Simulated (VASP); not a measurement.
# TiSeS in VASP: notebook

The runs below take TiSeS through single point, with PBE, PBEsol.

Everything below comes from runs of VASP 6.6.1. Logs are shortened: lines on timing, memory, paths and dates and some standing lists are left out, and cuts for length are marked.

**1. The cell of the first run**

The cell holds a slab with vacuum, 3 atoms: a = 3.488 Å, b = 3.488 Å, c = 30.302 Å, α = 90.00°, β = 90.00°, γ = 120.00°.

**2. Single point, PBE**

Input file INCAR:

```
SYSTEM = TiSeS
PREC = Accurate ; ENCUT = 400
EDIFF = 1E-6 ; ISMEAR = 1
SIGMA = 0.001 ; LREAL = .False.
LASPH = .True. ; NELM = 120
ALGO = Normal ; ISIF = 2
LWAVE = .False. ; LCHARG = .False.
LDIPOL = .True. ; IDIPOL = 3
DIPOL = 0.5 0.5 0.297 ; GGA = PE
NBANDS = 19 ; GGA_COMPAT = .False.
NELMDL = -8
```

Input file KPOINTS:

```
regular mesh
0
Gamma
  6 6 1
  0 0 0
```

Input file POSCAR:

```
TiSeS
1.0
    3.4883652942      0.0000000000      0.0000000000
   -1.7441826471      3.0210129625      0.0000000000
    0.0000000000      0.0000000000     30.3017340928
Ti S Se
1 1 1
Direct
    0.0000000000      0.0000000000      0.2999496141
    0.3333333333      0.6666666667      0.3436944745
    0.6666666667      0.3333333333      0.2473940256
```

Potentials or basis: VASP PAW PBE potentials, release 64 (Ti_sv, S, Se).

Run with:

```sh
$ cat potpaw_PBE.64/Ti_sv/POTCAR potpaw_PBE.64/S/POTCAR potpaw_PBE.64/Se/POTCAR > POTCAR
$ mpirun -np 1 vasp_std > vasp.out
```

OUTCAR:

```text
SYSTEM = TiSeS
   PREC = Accurate
   ENCUT = 400
   EDIFF = 1E-6
   ISMEAR = 1
   LREAL = .False.
   LASPH = .True.
   NELM = 120
   ISIF = 2
   GGA = PE
   NELMDL = -8

 ion  position               nearest neighbor table
   1  0.000  0.000  0.300-   2 2.41   2 2.41   2 2.41   3 2.57   3 2.57   3 2.57
   2  0.333  0.667  0.344-   1 2.41   1 2.41   1 2.41
   3  0.667  0.333  0.247-   1 2.57   1 2.57   1 2.57

  LATTYP: Found a hexagonal cell.
 ALAT       =     3.4883652942
 C/A-ratio  =     8.6865140366

  Lattice vectors:

 A1 = (   3.4883652942,   0.0000000000,   0.0000000000)
 A2 = (  -1.7441826471,   3.0210129625,   0.0000000000)
 A3 = (   0.0000000000,   0.0000000000,  30.3017340928)

Analysis of symmetry for initial positions (statically):
=====================================================================
 Subroutine PRICEL returns:
 Original cell was already a primitive cell.

 Routine SETGRP: Setting up the symmetry group for a
 hexagonal supercell.

 Subroutine GETGRP returns: Found  6 space group operations
 (whereof  6 operations were pure point group operations)
 out of a pool of 24 trial point group operations.

The static configuration has the point symmetry C_3v.

Analysis of symmetry for dynamics (positions and initial velocities):
=====================================================================
 Subroutine PRICEL returns:
 Original cell was already a primitive cell.

 Routine SETGRP: Setting up the symmetry group for a
 hexagonal supercell.

 Subroutine GETGRP returns: Found  6 space group operations
 (whereof  6 operations were pure point group operations)
 out of a pool of 24 trial point group operations.

The dynamic configuration has the point symmetry C_3v.

 Subroutine INISYM returns: Found  6 space group operations
 (whereof  6 operations are pure point group operations),
 and found     1 'primitive' translations

----------------------------------------------------------------------------------------

                                     Primitive cell

  volume of cell :     319.3317

  direct lattice vectors                    reciprocal lattice vectors
     3.488365294  0.000000000  0.000000000     0.286667225  0.165507400  0.000000000
    -1.744182647  3.021012962  0.000000000     0.000000000  0.331014799  0.000000000
     0.000000000  0.000000000 30.301734093     0.000000000  0.000000000  0.033001412
[... 73 lines left out ...]
   NFREE  =      0    steps in history (QN), initial steepest desc. (CG)
   ISIF   =      2    stress and relaxation
   ISYM   =      2    0-nonsym 1-usesym 2-fastsym
   POTIM  = 0.5000    time-step for ionic-motion
   TEBEG  =    0.0;   TEEND  =   0.0 temperature during run
   PSTRESS=    0.0 pullay stress
   NELECT =      24.0000    total number of electrons
   NUPDOWN=      -1.0000    fix difference up-down
   EMIN   =  10.00;   EMAX   =-10.00  energy-range for DOS
   EFERMI =   0.00;   METHOD = LEGACY
   ISMEAR =     1;   SIGMA  =   0.00  broadening in eV -4-tet -1-fermi 0-gaus
   EFERMI_NEDOS =   21; number of points for ismear=-14 and -15
   IALGO  =     38    algorithm
   IMIX   =      4    mixing-type and parameters
     AMIX     =   0.40;   BMIX     =  1.00
     AMIX_MAG =   1.60;   BMIX_MAG =  1.00
  volume/ion in A,a.u.               =     106.44       718.32
  Fermi-wavevector in a.u.,A,eV,Ry     =   0.690872  1.305560  6.494126  0.477305
  Thomas-Fermi vector in A             =   1.772364
   LORBIT       =      0    0 simple, 1 ext, 2 COOP (PROOUT), +10 PAW based schemes
   GGA     = PE    functional components
   LHFCALC =     F    Hartree Fock is set to
   AEXX    =    0.0000 exact exchange contribution
   IVDW    =     0    specifies the selected vdW correction
   LEPSILON=     F    determine dielectric tensor
   LRPA    =     F    only Hartree local field effects (RPA)
 non-spin polarized calculation
 Methfessel and Paxton  Order N= 1 SIGMA  =   0.00
  energy-cutoff  :      400.00
  volume of cell :      319.33
 maximum number of plane-waves:      5835
 NGX is ok and might be reduce to    24
   NGX = 11   NGY = 11   NGZ = 99

 dipolmoment           0.000000      0.000000     -0.001865 electrons x Angstroem

 number of electron      23.9999987 magnetization

 dipolmoment           0.000000      0.000000      0.005362 electrons x Angstroem

 Free energy of the ion-electron system (eV)
  ---------------------------------------------------
  ext. energy  EPLUGINS =         0.00000000
  ---------------------------------------------------
  free energy    TOTEN  =       -19.07002420 eV

  energy without entropy =      -19.07000346  energy(sigma->0) =      -19.07001729

 E-fermi :  -3.3793     XC(G=0):  -2.2921

 val. band max:       -3.3794641396   @ k =   0.5000  -0.0000   0.0000
 cond. band min:      -3.2503886480   @ k =   0.3333   0.0000   0.0000
 fundamental gap:      0.1290754916
 Fermi energy:        -3.3792627382

 k-point     1 :       0.0000    0.0000    0.0000
  band No.  band energies     occupation
      1     -61.1393      2.00000
      2     -37.3648      2.00000
      3     -37.3508      2.00000
      4     -37.3508      2.00000
      5     -17.1331      2.00000
      6     -16.0224      2.00000
[... 131 lines left out ...]
      6     -15.4650      2.00000
[... 11 lines left out ...]
     18       3.7312      0.00000
     19       4.3202      0.00000

------------------------ aborting loop because EDIFF is reached ----------------------------------------

 vacuum level on the upper side and lower side of the slab       (xc-potential included)         0.039        -0.051

  FORCE on cell =-STRESS in cart. coord.  units (eV):
  Direction    XX          YY          ZZ          XY          YZ          ZX
  --------------------------------------------------------------------------------------
  -------------------------------------------------------------------------------------
  Total       -0.1283921     -0.1283921      0.7612958      0.0000000      0.0000000      0.0000000
  in kB       -0.6441796     -0.6441796      3.8196359      0.0000000      0.0000000      0.0000000
  external PRESSURE =       0.8437589 kB  Pullay stress =       0.0000000 kB

 VOLUME and BASIS-vectors are now :
 -----------------------------------------------------------------------------
  energy-cutoff  :      400.00
  volume of cell :      319.33
      direct lattice vectors                 reciprocal lattice vectors
     3.488365294  0.000000000  0.000000000     0.286667225  0.165507400  0.000000000
    -1.744182647  3.021012962  0.000000000     0.000000000  0.331014799  0.000000000
     0.000000000  0.000000000 30.301734093     0.000000000  0.000000000  0.033001412

 POSITION                                       TOTAL-FORCE (eV/Angst)
 -----------------------------------------------------------------------------------
      0.00000      0.00000      9.08899         0.000000      0.000000      0.178580
     -0.00000      2.01401     10.41454         0.000000      0.000000      0.195695
      1.74418      1.00700      7.49647        -0.000000     -0.000000     -0.374275
 -----------------------------------------------------------------------------------
    total drift:                               -0.000000     -0.000000     -0.000217

  FREE ENERGIE OF THE ION-ELECTRON SYSTEM (eV)
  ---------------------------------------------------
  free  energy   TOTEN  =       -19.0700242004 eV

  energy  without entropy=      -19.0700034582  energy(sigma->0) =      -19.07001729

 vacuum level on the upper side and lower side of the slab         2.078         1.986
```

OSZICAR:

```text
N       E                     dE             d eps       ncg     rms          rms(c)
DAV:   1     0.160843481047E+03    0.16084E+03   -0.95930E+03   322   0.780E+02
DAV:   2     0.185266232897E+01   -0.15899E+03   -0.15441E+03   351   0.224E+02
DAV:   3    -0.214638417173E+02   -0.23317E+02   -0.23224E+02   451   0.773E+01
[... 22 lines left out ...]
DAV:  26    -0.190700187919E+02   -0.98662E-05   -0.27410E-07   223   0.206E-03    0.138E-03
DAV:  27    -0.190700208102E+02   -0.20182E-05   -0.42495E-08   219   0.808E-04    0.738E-04
DAV:  28    -0.190700226178E+02   -0.18076E-05   -0.31200E-08   197   0.681E-04    0.384E-04
DAV:  29    -0.190700237049E+02   -0.10871E-05   -0.17598E-08   203   0.515E-04    0.325E-04
DAV:  30    -0.190700242004E+02   -0.49553E-06   -0.77075E-09   186   0.392E-04
   1 F= -.19070024E+02 E0= -.19070017E+02  d E =-.207422E-04
```

It took 49 s on 1 thread of Intel Xeon 8481C, shared host; peak memory 0.33 GiB.

Results:

| Quantity | Value |
| --- | --- |
| Free energy | -19.0700 eV |
| Largest force | 0.374 eV/Å |
| Band gap on the k mesh | zero (bands 12 and 13 overlap by 0.19 eV) |

Forces in eV/Å, atoms in the order of the input:
```
Ti   0.000  0.000  0.179
S    0.000  0.000  0.196
Se   0.000  0.000 -0.374
```

**3. Single point, PBE**

Input file INCAR:

```
  PREC = Accurate
  ENCUT = 400
  EDIFF = 1E-6
  ISMEAR = 0
  SIGMA = 0.001
  LREAL = False
  LASPH = True
  NELM = 120
  ALGO = Normal
  ISIF = 2
  LWAVE = False
  LCHARG = False
  LDIPOL = True
  IDIPOL = 3
  DIPOL = 0.5 0.5 0.297
  GGA = PE
  NBANDS = 19
  GGA_COMPAT = False
  NELMDL = -8
```

Input file KPOINTS:

```
regular mesh
0
Gamma
  6 6 1
```

POSCAR is that of step 2.

Potentials or basis: VASP PAW PBE potentials, release 64 (Ti_sv, S, Se).

Run with:

```sh
$ cat potpaw_PBE.64/Ti_sv/POTCAR potpaw_PBE.64/S/POTCAR potpaw_PBE.64/Se/POTCAR > POTCAR
$ mpirun -np 1 vasp_std > vasp.out
```

Wall time 71 s (1 thread of Intel Xeon 8481C, shared host); peak memory 0.34 GiB.

Results (log left out):

* Free energy: -19.0700 eV
* Largest force: 0.374 eV/Å
* Band gap on the k mesh: zero (bands 12 and 13 overlap by 0.19 eV)

Forces in eV/Å, atoms in the order of the input:
```
Ti   0.000  0.000  0.179
S    0.000  0.000  0.196
Se   0.000  0.000 -0.374
```

Levels at points of the mesh, in eV from the Fermi level:
```csv
k point,band 8,band 9,band 10,band 11,band 12,band 13,band 14,band 15,band 16,band 17
"(0.00, 0.00, 0.00)",-2.85,-2.85,-1.54,0.19,0.19,0.33,0.33,0.97,3.49,3.49
"(0.50, 0.00, 0.00)",-4.19,-2.88,-2.83,-2.03,-1.31,0.00,1.27,1.61,3.38,3.61
```

**4. Single point, PBEsol**

Input file INCAR:

```
SYSTEM = TiSeS
PREC = Accurate ; ENCUT = 400
EDIFF = 1E-6 ; ISMEAR = -1
SIGMA = 0.02 ; LREAL = .False.
LASPH = .True. ; NELM = 120
ALGO = Normal ; ISIF = 2
LWAVE = .False. ; LCHARG = .False.
LDIPOL = .True. ; IDIPOL = 3
DIPOL = 0.5 0.5 0.297 ; GGA = PS
NBANDS = 19 ; GGA_COMPAT = .False.
NELMDL = -8
```

Input file KPOINTS:

```
Automatic mesh
0
Gamma
  6 6 1
  0 0 0
```

POSCAR is that of step 3.

Run with:

```sh
$ cat potpaw_PBE.64/Ti_sv/POTCAR potpaw_PBE.64/S/POTCAR potpaw_PBE.64/Se/POTCAR > POTCAR
$ mpirun -np 1 vasp_std > vasp.out
```

It took 87 s on 1 thread of Intel Xeon 8481C, shared host; peak memory 0.34 GiB.

Results (log left out):

```
Free energy            : -20.2017 eV
Largest force          : 0.158 eV/Å
Band gap on the k mesh : zero (bands 12 and 13 overlap by 0.24 eV)
```

Forces in eV/Å, atoms in the order of the input:
```
Ti   0.000  0.000  0.158
S    0.000  0.000 -0.092
Se   0.000  0.000 -0.065
```

Levels at points of the mesh, in eV from the Fermi level:
| k point | band 10 | band 11 | band 12 | band 13 | band 14 | band 15 |
| --- | --- | --- | --- | --- | --- | --- |
| (0.00, 0.00, 0.00) | -1.52 | 0.22 | 0.22 | 0.33 | 0.33 | 0.97 |
| (0.50, 0.00, 0.00) | -2.80 | -2.01 | -1.29 | -0.01 | 1.28 | 1.62 |

Caveat: the PAW data sets were made with another functional, which shifts forces and pressure a little.

**5. Overview**

| level | smearing | gap on the mesh (eV) | largest force (eV/Å) |
| --- | --- | --- | --- |
| PBE | methfessel-paxton 0.001 eV | none | 0.37 |
| PBE | gaussian 0.001 eV | none | 0.37 |
| PBEsol | fermi-dirac 0.02 eV | none | 0.16 |

Alike in all rows: task single point; potentials or basis VASP PAW PBE potentials, release 64 (Ti_sv, S, Se); no spin polarisation; cell as given; k mesh 6 × 6 × 1; cutoff (eV) 400.

Caveats: the PAW data sets were made with another functional, which shifts forces and pressure a little (at least some runs).

Absolute energies hang on the potentials; compare differences alone.

The gap in the log of VASP goes by the Fermi energy; the results here count the filled bands.